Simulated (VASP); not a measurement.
# LaNb2F3 (P-3m1) in VASP: further runs

The runs below take LaNb2F3 through single point, with PBE.

All numbers are computed with VASP 6.6.1; they aren't measurements. Logs are shortened: lines on timing, memory, paths and dates and some standing lists are left out, and cuts for length are marked.

### 1 The cell of the first run

Symmetry: P-3m1, No. 164, trigonal system. Conventional cell: a = 3.596 Å, b = 3.596 Å, c = 8.712 Å, α = 90.00°, β = 90.00°, γ = 120.00°. Within 3.3 Å of La (site symmetry -3m) lie 6 F at 2.52 Å. Nb (site symmetry 3m) has 6 F at 2.49 to 2.59 Å within 3.3 Å. F (site symmetry 3m) has 3 La at 2.52 Å and 3 Nb at 2.59 Å within 3.3 Å. Within 3.3 Å of F (site symmetry -3m) lie 6 Nb at 2.49 Å.

The cell was generated, and may not be a known phase.

### 2 Single point, PBE

Input file INCAR:

```
SYSTEM = LaNb2F3
  PREC = Accurate
  ENCUT = 520
  EDIFF = 1E-6
  ISMEAR = 0
  SIGMA = 0.1
  LREAL = .FALSE.
  LASPH = .TRUE.
  NELM = 80
  ALGO = Normal
  ISIF = 2
  LWAVE = .FALSE.
  LCHARG = .FALSE.
  GGA = PE
  NBANDS = 38
```

Input file KPOINTS:

```
regular mesh
0
G
  6 6 2
  0 0 0
```

Input file POSCAR:

```
LaNb2F3
1.0
    3.5964248200      0.0000000000      0.0000000000
   -1.7982124100      3.1145952600      0.0000000000
    0.0000000000      0.0000000000      8.7115072300
La Nb F
1 2 3
Direct
    0.0000000000      0.0000000000      0.0000000000
    0.3333333300      0.6666666700      0.6584866600
    0.6666666700      0.3333333300      0.3415133400
    0.3333333300      0.6666666700      0.1643901200
    0.6666666700      0.3333333300      0.8356098800
    0.0000000000      0.0000000000      0.5000000000
```

Potentials or basis: VASP PAW PBE potentials, release 64 (La, Nb_sv, F).

Started as:

```console
$ cat potpaw_PBE.64/La/POTCAR potpaw_PBE.64/Nb_sv/POTCAR potpaw_PBE.64/F/POTCAR > POTCAR
$ mpirun -np 1 vasp_std > vasp.out
```

OUTCAR:

```text
SYSTEM = LaNb2F3
   PREC = Accurate
   ENCUT = 520
   EDIFF = 1E-6
   ISMEAR = 0
   LREAL = .FALSE.
   LASPH = .TRUE.
   NELM = 80
   ISIF = 2
   GGA = PE

 ion  position               nearest neighbor table
   1  0.000  0.000  0.000-   4 2.52   5 2.52   5 2.52   4 2.52   5 2.52   4 2.52
   2  0.333  0.667  0.658-
   3  0.667  0.333  0.342-
   4  0.333  0.667  0.164-   1 2.52   1 2.52   1 2.52
   5  0.667  0.333  0.836-   1 2.52   1 2.52   1 2.52
   6  0.000  0.000  0.500-

  LATTYP: Found a hexagonal cell.
 ALAT       =     3.5964248200
 C/A-ratio  =     2.4222686879

  Lattice vectors:

 A1 = (   3.5964248200,   0.0000000000,   0.0000000000)
 A2 = (  -1.7982124100,   3.1145952600,   0.0000000000)
 A3 = (   0.0000000000,   0.0000000000,   8.7115072300)

Analysis of symmetry for initial positions (statically):
=====================================================================
 Subroutine PRICEL returns:
 Original cell was already a primitive cell.

 Routine SETGRP: Setting up the symmetry group for a
 hexagonal supercell.

 Subroutine GETGRP returns: Found 12 space group operations
 (whereof 12 operations were pure point group operations)
 out of a pool of 24 trial point group operations.

The static configuration has the point symmetry D_3d.

Analysis of symmetry for dynamics (positions and initial velocities):
=====================================================================
 Subroutine PRICEL returns:
 Original cell was already a primitive cell.

 Routine SETGRP: Setting up the symmetry group for a
 hexagonal supercell.

 Subroutine GETGRP returns: Found 12 space group operations
 (whereof 12 operations were pure point group operations)
 out of a pool of 24 trial point group operations.

The dynamic configuration has the point symmetry D_3d.

 Subroutine INISYM returns: Found 12 space group operations
 (whereof 12 operations are pure point group operations),
 and found     1 'primitive' translations

----------------------------------------------------------------------------------------

                                     Primitive cell

  volume of cell :      97.5811

  direct lattice vectors                    reciprocal lattice vectors
     3.596424820  0.000000000  0.000000000     0.278053915  0.160534502  0.000000000
    -1.798212410  3.114595260  0.000000000     0.000000000  0.321069005  0.000000000
     0.000000000  0.000000000  8.711507230     0.000000000  0.000000000  0.114790699

  length of vectors
     3.596424820  3.596424823  8.711507230     0.321069005  0.321069005  0.114790699

  position of ions in fractional coordinates (direct lattice)
     0.000000000  0.000000000  0.000000000
     0.333333330  0.666666670  0.658486660
     0.666666670  0.333333330  0.341513340
     0.333333330  0.666666670  0.164390120
     0.666666670  0.333333330  0.835609880
     0.000000000  0.000000000  0.500000000

  ion indices of the primitive-cell ions
   primitive index   ion index
                 1           1
                 2           2
                 3           3
                 4           4
                 5           5
                 6           6

----------------------------------------------------------------------------------------

 KPOINTS: regular mesh

Automatic generation of k-mesh.
 Grid dimensions read from file:
 generate k-points for:    6    6    2

 Generating k-lattice:

  Cartesian coordinates                     Fractional coordinates (reciprocal lattice)
     0.046342319  0.026755750  0.000000000     0.166666667  0.000000000  0.000000000
     0.000000000  0.053511501  0.000000000     0.000000000  0.166666667  0.000000000
     0.000000000  0.000000000  0.057395349     0.000000000  0.000000000  0.500000000

  Length of vectors
     0.053511501  0.053511501  0.057395349

  Shift w.r.t. Gamma in fractional coordinates (k-lattice)
     0.000000000  0.000000000  0.000000000

 Subroutine IBZKPT returns following result:
 ===========================================

 Found     14 irreducible k-points:

 Following reciprocal coordinates:
            Coordinates               Weight
  0.000000  0.000000  0.000000      1.000000
  0.166667  0.000000  0.000000      6.000000
  0.333333  0.000000  0.000000      6.000000
  0.500000  0.000000  0.000000      3.000000
  0.166667  0.166667  0.000000      6.000000
  0.333333  0.166667  0.000000     12.000000
  0.333333  0.333333  0.000000      2.000000
  0.000000  0.000000  0.500000      1.000000
  0.166667  0.000000  0.500000      6.000000
  0.333333  0.000000  0.500000      6.000000
  0.500000  0.000000  0.500000      3.000000
  0.166667  0.166667  0.500000      6.000000
  0.333333  0.166667  0.500000     12.000000
  0.333333  0.333333  0.500000      2.000000
   k-points           NKPTS =     14   k-points in BZ     NKDIM =     14   number of bands    NBANDS=     38
   number of dos      NEDOS =    301   number of ions     NIONS =      6
   total plane-waves  NPLWV =  54880
   dimension x,y,z NGX =    28 NGY =   28 NGZ =   70
   dimension x,y,z NGXF=    56 NGYF=   56 NGZF=  140
   ions per type =               1   2   3
   NGX,Y,Z   is equivalent  to a cutoff of  12.94, 12.94, 13.36 a.u.
   NGXF,Y,Z  is equivalent  to a cutoff of  25.89, 25.89, 26.72 a.u.
 SYSTEM =  LaNb2F3
   PREC   = accura    normal or accurate (medium, high low for compatibility)
   ISTART =      0    job   : 0-new  1-cont  2-samecut
   ICHARG =      2    charge: 1-file 2-atom 10-const
   ISPIN  =      1    spin polarized calculation?
   LNONCOLLINEAR =      F non collinear calculations
   LSORBIT =      F    spin-orbit coupling
   LASPH  =      T    aspherical Exc in radial PAW
   ENCUT  =  520.0 eV  38.22 Ry    6.18 a.u.   6.69  6.69 16.20*2*pi/ulx,y,z
   NELM   =     80;   NELMIN=  2; NELMDL= -5     # of ELM steps
   EDIFF  = 0.1E-05   stopping-criterion for ELM
   LREAL  =      F    real-space projection
   EDIFFG = 0.1E-04   stopping-criterion for IOM
   NSW    =      0    number of steps for IOM
   IBRION =     -1    ionic relax: 0-MD 1-quasi-New 2-CG
   NFREE  =      0    steps in history (QN), initial steepest desc. (CG)
   ISIF   =      2    stress and relaxation
   ISYM   =      2    0-nonsym 1-usesym 2-fastsym
   POTIM  = 0.5000    time-step for ionic-motion
   TEBEG  =    0.0;   TEEND  =   0.0 temperature during run
   PSTRESS=    0.0 pullay stress
   NELECT =      58.0000    total number of electrons
   NUPDOWN=      -1.0000    fix difference up-down
   EMIN   =  10.00;   EMAX   =-10.00  energy-range for DOS
   EFERMI =   0.00;   METHOD = LEGACY
   ISMEAR =     0;   SIGMA  =   0.10  broadening in eV -4-tet -1-fermi 0-gaus
   EFERMI_NEDOS =   21; number of points for ismear=-14 and -15
   IALGO  =     38    algorithm
   IMIX   =      4    mixing-type and parameters
     AMIX     =   0.40;   BMIX     =  1.00
     AMIX_MAG =   1.60;   BMIX_MAG =  1.00
  volume/ion in A,a.u.               =      16.26       109.75
  Fermi-wavevector in a.u.,A,eV,Ry     =   1.376456  2.601124 25.778005  1.894630
  Thomas-Fermi vector in A             =   2.501699
   LORBIT       =      0    0 simple, 1 ext, 2 COOP (PROOUT), +10 PAW based schemes
   GGA     = PE    functional components
   LHFCALC =     F    Hartree Fock is set to
   AEXX    =    0.0000 exact exchange contribution
   IVDW    =     0    specifies the selected vdW correction
   LEPSILON=     F    determine dielectric tensor
   LRPA    =     F    only Hartree local field effects (RPA)
 non-spin polarized calculation
 Gauss-broadening in eV      SIGMA  =   0.10
  energy-cutoff  :      520.00
  volume of cell :       97.58
 maximum number of plane-waves:      2655
 NGX is ok and might be reduce to    28

 number of electron      58.0000002 magnetization

 Free energy of the ion-electron system (eV)
  ---------------------------------------------------
  ext. energy  EPLUGINS =         0.00000000
  ---------------------------------------------------
  free energy    TOTEN  =       -36.00271995 eV

  energy without entropy =      -35.97079706  energy(sigma->0) =      -35.98675850

 E-fermi :   9.2447     XC(G=0): -11.0726

 val. band max:        9.2378707052   @ k =   0.5000   0.0000   0.5000
 cond. band min:       9.2638461638   @ k =   0.3333   0.1667   0.5000
 fundamental gap:      0.0259754586
 Fermi energy:         9.2446884491

 k-point     1 :       0.0000    0.0000    0.0000
  band No.  band energies     occupation
      1     -46.7969      2.00000
      2     -46.7820      2.00000
      3     -24.1762      2.00000
      4     -22.9232      2.00000
      5     -22.7675      2.00000
      6     -22.7585      2.00000
[... 30 lines left out ...]
     37      10.6610      0.00000
     38      10.6610      0.00000

 k-point     2 :       0.1667    0.0000    0.0000
  band No.  band energies     occupation
      1     -46.7931      2.00000
      2     -46.7800      2.00000
      3     -24.0987      2.00000
      4     -22.9113      2.00000
      5     -22.8131      2.00000
      6     -22.7767      2.00000
[... 30 lines left out ...]
     37      10.5925      0.00000
     38      10.9290      0.00000

 k-point     3 :       0.3333    0.0000    0.0000
  band No.  band energies     occupation
      1     -46.7850      2.00000
      2     -46.7765      2.00000
      3     -23.9356      2.00000
      4     -22.9275      2.00000
      5     -22.8799      2.00000
      6     -22.8189      2.00000
[... 30 lines left out ...]
     37      10.7546      0.00000
     38      11.0180      0.00000

 k-point     4 :       0.5000    0.0000    0.0000
  band No.  band energies     occupation
      1     -46.7802      2.00000
      2     -46.7754      2.00000
      3     -23.8495      2.00000
      4     -22.9657      2.00000
      5     -22.9069      2.00000
      6     -22.8092      2.00000
[... 30 lines left out ...]
     37      11.0205      0.00000
     38      11.0870      0.00000
[... 293 lines left out ...]
      4     -22.9083      2.00000
      5     -22.8547      2.00000
      6     -22.8286      2.00000
[... 30 lines left out ...]
     37      10.6072      0.00000
     38      10.8612      0.00000

 k-point    13 :       0.3333    0.1667    0.5000
  band No.  band energies     occupation
      1     -46.7802      2.00000
      2     -46.7754      2.00000
      3     -23.8501      2.00000
      4     -22.9409      2.00000
      5     -22.8902      2.00000
      6     -22.8321      2.00000
[... 30 lines left out ...]
     37      10.9114      0.00000
     38      11.1745      0.00000

 k-point    14 :       0.3333    0.3333    0.5000
  band No.  band energies     occupation
      1     -46.7763      2.00000
      2     -46.7763      2.00000
      3     -23.8064      2.00000
      4     -22.9146      2.00000
      5     -22.8823      2.00000
      6     -22.8823      2.00000
[... 30 lines left out ...]
     37      11.1732      0.00000
     38      11.1781      0.00000

------------------------ aborting loop because EDIFF is reached ----------------------------------------

  FORCE on cell =-STRESS in cart. coord.  units (eV):
  Direction    XX          YY          ZZ          XY          YZ          ZX
  --------------------------------------------------------------------------------------
  -------------------------------------------------------------------------------------
  Total       -1.4688612     -1.4688612     -3.7505132      0.0000000      0.0000000      0.0000000
  in kB      -24.1171193    -24.1171193    -61.5793881      0.0000000      0.0000000      0.0000000
  external PRESSURE =     -36.6045422 kB  Pullay stress =       0.0000000 kB

 VOLUME and BASIS-vectors are now :
 -----------------------------------------------------------------------------
  energy-cutoff  :      520.00
  volume of cell :       97.58
      direct lattice vectors                 reciprocal lattice vectors
     3.596424820  0.000000000  0.000000000     0.278053915  0.160534502  0.000000000
    -1.798212410  3.114595260  0.000000000     0.000000000  0.321069005  0.000000000
     0.000000000  0.000000000  8.711507230     0.000000000  0.000000000  0.114790699

 POSITION                                       TOTAL-FORCE (eV/Angst)
 -----------------------------------------------------------------------------------
      0.00000      0.00000      0.00000        -0.000000      0.000000      0.000000
     -0.00000      2.07640      5.73641         0.000000      0.000000     -0.523767
      1.79821      1.03820      2.97510        -0.000000     -0.000000      0.523767
     -0.00000      2.07640      1.43209         0.000000     -0.000000      0.069401
      1.79821      1.03820      7.27942        -0.000000      0.000000     -0.069401
      0.00000      0.00000      4.35575        -0.000000      0.000000      0.000000
 -----------------------------------------------------------------------------------
    total drift:                               -0.000000      0.000000      0.000000

  FREE ENERGIE OF THE ION-ELECTRON SYSTEM (eV)
  ---------------------------------------------------
  free  energy   TOTEN  =       -36.0027199464 eV

  energy  without entropy=      -35.9707970604  energy(sigma->0) =      -35.98675850
```

It took 1.7 min on 1 thread of Intel Xeon Platinum 8559C (Emerald Rapids), shared host; peak memory 0.25 GiB.

What came out:

| Item | Value |
| --- | --- |
| Free energy | -36.0027 eV |
| Pressure | -3.7 GPa |
| Largest force | 0.524 eV/Å |
| Band gap on the k mesh | zero (bands 29 and 30 overlap by 1.20 eV) |

Forces on the atoms (eV/Å):
```
La   0.000  0.000  0.000
Nb   0.000  0.000 -0.524
Nb   0.000  0.000  0.524
F    0.000  0.000  0.069
F    0.000  0.000 -0.069
F    0.000  0.000  0.000
```

Stress tensor (GPa, compression positive):
```
-2.41  0.00  0.00
 0.00 -2.41  0.00
 0.00  0.00 -6.16
```

Levels at points of the mesh, in eV from the Fermi level:
| k point | band 25 | band 26 | band 27 | band 28 | band 29 | band 30 | band 31 | band 32 | band 33 | band 34 |
| --- | --- | --- | --- | --- | --- | --- | --- | --- | --- | --- |
| (0.00, 0.00, 0.00) | -2.52 | -1.16 | -0.91 | -0.83 | -0.83 | 0.11 | 0.11 | 0.30 | 0.46 | 0.46 |
| (0.50, 0.00, 0.00) | -2.70 | -1.04 | -0.63 | -0.17 | -0.11 | 0.45 | 0.50 | 0.98 | 1.12 | 1.39 |
| (0.00, 0.00, 0.50) | -1.95 | -1.07 | -0.97 | -0.87 | -0.74 | -0.74 | -0.03 | -0.03 | 0.32 | 0.55 |
| (0.50, 0.00, 0.50) | -2.27 | -1.86 | -0.83 | -0.01 | 0.46 | 0.50 | 0.54 | 0.96 | 1.06 | 1.41 |

Caveat: the k points lie up to 0.36 Å⁻¹ apart, too coarse for converged energies and pressures of a metal; spin-orbit coupling is left out, which moves the levels of the heavy elements.

[end of part 1 of 2]

The gap in the log of VASP goes by the Fermi energy; the results here count the filled bands.